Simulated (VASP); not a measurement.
Hg2Mo, 3 atoms in the cell. The cell holds a sheet with vacuum, 3 atoms: a = 4.867 Å, b = 4.867 Å, c = 25.610 Å, α = 90.00°, β = 90.00°, γ = 120.00°. The cell was built from a structure type or drawn by symmetry, and may not be a known phase.

| Item | Value |
| --- | --- |
| Program | VASP 6.6.1 |
| Task | single point |
| Functional | PBE |
| Potentials or basis | VASP PAW PBE potentials, release 64 (Hg, Mo_sv) |
| Cutoff | 400 eV |
| k mesh | 6 × 6 × 1 |
| Occupations | gaussian, width 0.1 eV |
| Spin | no spin polarisation |
| Dipole correction | yes |
| Further INCAR settings | ALGO = Normal; EDIFF = 1e-06; NBANDS = 26; NELMDL = -8 |

Potentials or basis: VASP PAW PBE potentials, release 64 (Hg, Mo_sv).

Launch:

```console
$ cat potpaw_PBE.64/Hg/POTCAR potpaw_PBE.64/Mo_sv/POTCAR > POTCAR
$ mpirun -np 1 vasp_std > vasp.out
```

Hardware: 1 thread of Intel Xeon 8259CL, with other jobs on the host.

**Question.** How long does it take, and how much memory?

**Answer.** Wall time 4.1 min on 1 thread of Intel Xeon 8259CL (shared host), peak memory 0.41 GiB. Counts: scf iterations 27, k points 7.
